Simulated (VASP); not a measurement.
Write the native input for VASP 6.6.1 that does the following.

| Property | Result |
| --- | --- |
| Task | relaxation of cell and atoms |
| Functional | PBE |
| Potentials or basis | VASP PAW PBE potentials, release 64 (P, As) |
| Cutoff | 600 eV |
| k mesh | 3 × 3 × 3 |
| Occupations | gaussian, width 0.1 eV |
| Spin | no spin polarisation |
| Dipole correction | no |
| Further INCAR settings | ALGO = Normal; EDIFF = 1e-06; IBRION = 2; EDIFFG = -0.04; NSW = 90; ISIF = 3 |

The structure of As3P2 lies in POSCAR:

```
As3P2
1.0
    3.1508072961      1.8191194405      5.7349424376
   -3.1508072961      1.8191194405      5.7349424376
    0.0000000000     -3.6382388812      5.7349424376
P As
4 6
Direct
    0.8521800000      0.8521800000      0.8521800000
    0.6478200000      0.6478200000      0.6478200000
    0.1478200000      0.1478200000      0.1478200000
    0.3521800000      0.3521800000      0.3521800000
    0.0562500000      0.4437500000      0.7500000000
    0.7500000000      0.0562500000      0.4437500000
    0.4437500000      0.7500000000      0.0562500000
    0.9437500000      0.5562500000      0.2500000000
    0.2500000000      0.9437500000      0.5562500000
    0.5562500000      0.2500000000      0.9437500000
```

These files were run (other wordings do the same):

INCAR

```
SYSTEM = As3P2
ALGO     = Normal         ! electronic algorithm
EDIFF    = 1E-6           ! SCF threshold, eV
EDIFFG   = -0.04          ! ionic threshold
ENCUT    = 600            ! plane-wave cutoff, eV
GGA      = PE             ! functional
IBRION   = 2              ! ionic algorithm
ISIF     = 3              ! what is computed and relaxed
ISMEAR   = 0              ! smearing method
LASPH    = .TRUE.         ! aspherical terms in the spheres
LCHARG   = .FALSE.        ! write CHGCAR
LREAL    = .FALSE.        ! projectors in reciprocal space
LWAVE    = .FALSE.        ! write WAVECAR
NELM     = 80             ! most SCF steps
NSW      = 90             ! ionic steps
PREC     = Accurate       ! precision mode
SIGMA    = 0.1            ! smearing width, eV
```

KPOINTS

```
k-points
0
G
  3 3 3
  0 0 0
```

Potentials or basis: VASP PAW PBE potentials, release 64 (P, As).

Launch:

```console
$ cat potpaw_PBE.64/P/POTCAR potpaw_PBE.64/As/POTCAR > POTCAR
$ mpirun -np 1 vasp_std > vasp.out
```

Results of the run:

* Relaxed volume: 20.40 Å³/atom
* Relaxed cell: a = 6.825 Å, b = 6.825 Å, c = 6.825 Å, α = 56.00°, β = 56.00°, γ = 56.00°
* Space group after relaxing (to 0.1 Å): R-3c (No. 167)
* Energy gained by relaxing: 17.3 meV/atom
* Ionic steps: 12
* Pressure after relaxing: 0.0 GPa
* Largest force after relaxing: 0.039 eV/Å
* Band gap on the k mesh: zero (bands 25 and 26 overlap by 0.24 eV)

Caveat: the k points lie up to 0.40 Å⁻¹ apart in the final cell.

Wall time 6.7 min on 1 thread of Oxide Virtual Turin-like Processor, on a shared host, peak memory 0.39 GiB.
